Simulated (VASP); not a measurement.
Cd3O4, 7 atoms in the cell. Symmetry: C2/m, No. 12, monoclinic system. Conventional cell: a = 11.920 Å, b = 3.105 Å, c = 5.551 Å, α = 90.00°, β = 115.66°, γ = 90.00°. Within 2.9 Å of Cd (site symmetry m) lie 6 O at 2.20 to 2.35 Å and 3 Cd at 2.74 to 2.77 Å. Cd (site symmetry 2/m) has 6 O at 2.28 to 2.33 Å and 4 Cd at 2.77 to 3.11 Å within 3.2 Å. O (site symmetry m) has 4 Cd at 2.20 to 2.28 Å and 12 O at 2.96 to 3.45 Å within 3.5 Å. O (site symmetry m) has 5 Cd at 2.33 to 2.35 Å and 12 O at 2.95 to 3.48 Å within 3.5 Å. 

```yaml
Program: VASP 6.6.1
Task: single point
Functional: PBE
Potentials_or_basis: VASP PAW PBE potentials, release 64 (Cd, O)
Cutoff: 600 eV
k_mesh: 6 × 6 × 4
Occupations: gaussian, width 0.1 eV
Spin: no spin polarisation
Dipole_correction: no
Further_INCAR_settings: ALGO = Normal; EDIFF = 1e-06; NBANDS = 39
```

Potentials or basis: VASP PAW PBE potentials, release 64 (Cd, O).

Launch:

```console
$ cat potpaw_PBE.64/Cd/POTCAR potpaw_PBE.64/O/POTCAR > POTCAR
$ mpirun -np 1 vasp_std > vasp.out
```

Hardware: 1 thread of Intel Xeon 8481C (shared host).

**Question.** Estimate the wall time of this run.

**Answer.** Wall time 6 min on 1 thread of Intel Xeon 8481C, with other jobs on the host, peak memory 0.43 GiB. Counts: scf iterations 16, k points 47.
